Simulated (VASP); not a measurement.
# ZnO (P6_3mc) in VASP: single point with PBE

Aim: the single point of ZnO with PBE.

Program: VASP 6.6.1. These are calculated values, not measurements. Logs are shortened: lines on timing, memory, paths and dates and some standing lists are left out, and cuts for length are marked.

## Step 1: The cell of the first run

The structure is hexagonal, space group P6_3mc (No. 186). The conventional cell has a = 3.249 Å, b = 3.249 Å, c = 5.204 Å, α = 90.00°, β = 90.00°, γ = 120.00°. Zn (site symmetry 3m) has 4 O at 1.97 to 1.99 Å within 2.6 Å. O (site symmetry 3m) has 4 Zn at 1.97 to 1.99 Å within 2.6 Å.

## Step 2: Single point, PBE

File INCAR:

```
PREC = Accurate
ENCUT = 1340
EDIFF = 1E-6
ISMEAR = 0
SIGMA = 0.05
LREAL = F
LASPH = T
NELM = 120
ALGO = Normal
ISIF = 2
LWAVE = F
LCHARG = T
GGA = PE
LELF = T
LVHAR = T
NBANDS = 26
GGA_COMPAT = F
```

File KPOINTS:

```
Automatic mesh
0
Gamma
  12 12 6
```

File POSCAR:

```
ZnO
1.0
    3.2493987239      0.0000000000      0.0000000000
   -1.6246993619      2.8140618419      0.0000000000
    0.0000000000      0.0000000000      5.2038000000
Zn O
2 2
Direct
    0.3333333333      0.6666666667      0.0000000000
    0.6666666667      0.3333333333      0.5000000000
    0.3333333333      0.6666666667      0.3821000000
    0.6666666667      0.3333333333      0.8821000000
```

Potentials or basis: VASP PAW PBE potentials, release 64 (Zn, O_h).

Launch:

```sh
$ cat potpaw_PBE.64/Zn/POTCAR potpaw_PBE.64/O_h/POTCAR > POTCAR
$ mpirun -np 1 vasp_std > vasp.out
```

OUTCAR:

```text
PREC = Accurate
   ENCUT = 1340
   EDIFF = 1E-6
   ISMEAR = 0
   LREAL = F
   LASPH = T
   NELM = 120
   ISIF = 2
   GGA = PE

 ion  position               nearest neighbor table
   1  0.333  0.667  0.000-   4 1.97   4 1.97   4 1.97   3 1.99
   2  0.667  0.333  0.500-   3 1.97   3 1.97   3 1.97   4 1.99
   3  0.333  0.667  0.382-   2 1.97   2 1.97   2 1.97   1 1.99
   4  0.667  0.333  0.882-   1 1.97   1 1.97   1 1.97   2 1.99

  LATTYP: Found a hexagonal cell.
 ALAT       =     3.2493987239
 C/A-ratio  =     1.6014655148

  Lattice vectors:

 A1 = (   3.2493987239,   0.0000000000,   0.0000000000)
 A2 = (  -1.6246993619,   2.8140618419,   0.0000000000)
 A3 = (   0.0000000000,   0.0000000000,   5.2038000000)

Analysis of symmetry for initial positions (statically):
=====================================================================
 Subroutine PRICEL returns:
 Original cell was already a primitive cell.

 Routine SETGRP: Setting up the symmetry group for a
 hexagonal supercell.

 Subroutine GETGRP returns: Found 12 space group operations
 (whereof  6 operations were pure point group operations)
 out of a pool of 24 trial point group operations.

The static configuration has the point symmetry C_3v.
 The point group associated with its full space group is C_6v.

Analysis of symmetry for dynamics (positions and initial velocities):
=====================================================================
 Subroutine PRICEL returns:
 Original cell was already a primitive cell.

 Routine SETGRP: Setting up the symmetry group for a
 hexagonal supercell.

 Subroutine GETGRP returns: Found 12 space group operations
 (whereof  6 operations were pure point group operations)
 out of a pool of 24 trial point group operations.

The dynamic configuration has the point symmetry C_3v.
 The point group associated with its full space group is C_6v.

 Subroutine INISYM returns: Found 12 space group operations
 (whereof  6 operations are pure point group operations),
 and found     1 'primitive' translations

----------------------------------------------------------------------------------------

                                     Primitive cell

  volume of cell :      47.5836

  direct lattice vectors                    reciprocal lattice vectors
     3.249398724  0.000000000  0.000000000     0.307749244  0.177679109  0.000000000
    -1.624699362  2.814061842  0.000000000     0.000000000  0.355358217  0.000000000
     0.000000000  0.000000000  5.203800000     0.000000000  0.000000000  0.192167262

[... 88 lines left out ...]
   LREAL  =      F    real-space projection
   EDIFFG = 0.1E-04   stopping-criterion for IOM
   NSW    =      0    number of steps for IOM
   IBRION =     -1    ionic relax: 0-MD 1-quasi-New 2-CG
   NFREE  =      0    steps in history (QN), initial steepest desc. (CG)
   ISIF   =      2    stress and relaxation
   ISYM   =      2    0-nonsym 1-usesym 2-fastsym
   POTIM  = 0.5000    time-step for ionic-motion
   TEBEG  =    0.0;   TEEND  =   0.0 temperature during run
   PSTRESS=    0.0 pullay stress
   NELECT =      36.0000    total number of electrons
   NUPDOWN=      -1.0000    fix difference up-down
   EMIN   =  10.00;   EMAX   =-10.00  energy-range for DOS
   EFERMI =   0.00;   METHOD = LEGACY
   ISMEAR =     0;   SIGMA  =   0.05  broadening in eV -4-tet -1-fermi 0-gaus
   EFERMI_NEDOS =   21; number of points for ismear=-14 and -15
   IALGO  =     38    algorithm
   IMIX   =      4    mixing-type and parameters
     AMIX     =   0.40;   BMIX     =  1.00
     AMIX_MAG =   1.60;   BMIX_MAG =  1.00
  volume/ion in A,a.u.               =      11.90        80.28
  Fermi-wavevector in a.u.,A,eV,Ry     =   1.491729  2.818959 30.276436  2.225255
  Thomas-Fermi vector in A             =   2.604347
   LORBIT       =      0    0 simple, 1 ext, 2 COOP (PROOUT), +10 PAW based schemes
   GGA     = PE    functional components
   LHFCALC =     F    Hartree Fock is set to
   AEXX    =    0.0000 exact exchange contribution
   IVDW    =     0    specifies the selected vdW correction
   LEPSILON=     F    determine dielectric tensor
   LRPA    =     F    only Hartree local field effects (RPA)
 non-spin polarized calculation
 Gauss-broadening in eV      SIGMA  =   0.05
  energy-cutoff  :     1340.00
  volume of cell :       47.58
 maximum number of plane-waves:      5336
 NGX is ok and might be reduce to    40

 number of electron      36.0000002 magnetization

 Free energy of the ion-electron system (eV)
  ---------------------------------------------------
  ext. energy  EPLUGINS =         0.00000000
  ---------------------------------------------------
  free energy    TOTEN  =       -17.83738857 eV

  energy without entropy =      -17.83738857  energy(sigma->0) =      -17.83738857

 E-fermi :   1.7372     XC(G=0): -10.9159

 val. band max:        1.5286673476   @ k =   0.0000   0.0000   0.0000
 cond. band min:       2.3207979717   @ k =   0.0000   0.0000   0.0000
 fundamental gap:      0.7921306241
 Fermi energy:         1.7371709667

 k-point     1 :       0.0000    0.0000    0.0000
  band No.  band energies     occupation
      1     -16.5637      2.00000
      2     -15.8344      2.00000
      3      -4.1779      2.00000
      4      -4.1779      2.00000
      5      -4.0909      2.00000
      6      -4.0820      2.00000
[... 685 lines left out ...]
     25      14.9853      0.00000
     26      15.5455      0.00000

 [... further k-points ...]

------------------------ aborting loop because EDIFF is reached ----------------------------------------

  FORCE on cell =-STRESS in cart. coord.  units (eV):
  Direction    XX          YY          ZZ          XY          YZ          ZX
  --------------------------------------------------------------------------------------
  -------------------------------------------------------------------------------------
  Total        1.7142668      1.7142668      1.7910699      0.0000000      0.0000000      0.0000000
  in kB       57.7207227     57.7207227     60.3067434      0.0000000      0.0000000      0.0000000
  external PRESSURE =      58.5827296 kB  Pullay stress =       0.0000000 kB

 VOLUME and BASIS-vectors are now :
 -----------------------------------------------------------------------------
  energy-cutoff  :     1340.00
  volume of cell :       47.58
      direct lattice vectors                 reciprocal lattice vectors
     3.249398724  0.000000000  0.000000000     0.307749244  0.177679109  0.000000000
    -1.624699362  2.814061842  0.000000000     0.000000000  0.355358217  0.000000000
     0.000000000  0.000000000  5.203800000     0.000000000  0.000000000  0.192167262

 POSITION                                       TOTAL-FORCE (eV/Angst)
 -----------------------------------------------------------------------------------
     -0.00000      1.87604      0.00000         0.000000     -0.000000      0.032542
      1.62470      0.93802      2.60190        -0.000000      0.000000      0.032542
     -0.00000      1.87604      1.98837        -0.000000      0.000000     -0.032542
      1.62470      0.93802      4.59027         0.000000      0.000000     -0.032542
 -----------------------------------------------------------------------------------
    total drift:                               -0.000000      0.000000      0.000060

  FREE ENERGIE OF THE ION-ELECTRON SYSTEM (eV)
  ---------------------------------------------------
  free  energy   TOTEN  =       -17.8373885688 eV

  energy  without entropy=      -17.8373885688  energy(sigma->0) =      -17.83738857
```

OSZICAR:

```text
N       E                     dE             d eps       ncg     rms          rms(c)
DAV:   1     0.447814356888E+03    0.44781E+03   -0.31388E+04  3984   0.379E+03
DAV:   2     0.586709912829E+02   -0.38914E+03   -0.36568E+03  4064   0.671E+02
DAV:   3    -0.167227885243E+02   -0.75394E+02   -0.72627E+02  4644   0.217E+02
DAV:   4    -0.210113859657E+02   -0.42886E+01   -0.42466E+01  4402   0.573E+01
DAV:   5    -0.210556988851E+02   -0.44313E-01   -0.44274E-01  4432   0.580E+00    0.149E+01
DAV:   6    -0.176408267401E+02    0.34149E+01   -0.59956E+00  6536   0.609E+01    0.891E+00
DAV:   7    -0.178850716020E+02   -0.24424E+00   -0.32038E+00  4562   0.172E+01    0.550E+00
DAV:   8    -0.178843756758E+02    0.69593E-03   -0.54653E-01  5374   0.733E+00    0.187E+00
DAV:   9    -0.178354767352E+02    0.48899E-01   -0.99865E-02  5658   0.597E+00    0.453E-01
DAV:  10    -0.178371673110E+02   -0.16906E-02   -0.43822E-02  4030   0.173E+00    0.117E-01
DAV:  11    -0.178374071283E+02   -0.23982E-03   -0.16544E-03  4746   0.867E-01    0.470E-02
DAV:  12    -0.178373776329E+02    0.29495E-04   -0.36111E-04  4806   0.576E-01    0.102E-02
DAV:  13    -0.178373936292E+02   -0.15996E-04   -0.53980E-05  4146   0.647E-02    0.223E-02
DAV:  14    -0.178373887603E+02    0.48689E-05   -0.10424E-05  4602   0.327E-02    0.463E-03
DAV:  15    -0.178373885688E+02    0.19152E-06   -0.17770E-06  3442   0.141E-02
   1 F= -.17837389E+02 E0= -.17837389E+02  d E =-.183180E-11
```

stdout:

```text
POSCAR found type information on POSCAR ZnO
 POSCAR found :  2 types and       4 ions
 scaLAPACK will be used
 LDA part: xc-table for (Slater+PW92), standard interpolation
 POSCAR, INCAR and KPOINTS ok, starting setup
 FFT: planning ... GRIDC
 FFT: planning ... GRID_SOFT
 FFT: planning ... GRID
 WAVECAR not read
 entering main loop
```

It took 6.6 min on 1 thread of Intel Xeon Platinum 8375C at 2.90GHz (Ice Lake), shared host; peak memory 0.52 GiB.

Results:

- Free energy: -17.8374 eV
- Pressure: 5.9 GPa
- Largest force: 0.033 eV/Å
- Band gap on the k mesh: 0.79 eV

Forces on the atoms (eV/Å):
```
Zn   0.000  0.000  0.033
Zn   0.000  0.000  0.033
O    0.000  0.000 -0.033
O    0.000  0.000 -0.033
```

Stress tensor (GPa, compression positive):
```
5.77 0.00 0.00
0.00 5.77 0.00
0.00 0.00 6.03
```

Caveat: the cell stands under pressure; semilocal functionals underestimate gaps, and a narrow one can read as zero. A hybrid or GW would open this gap; PBE tends to underestimate it.
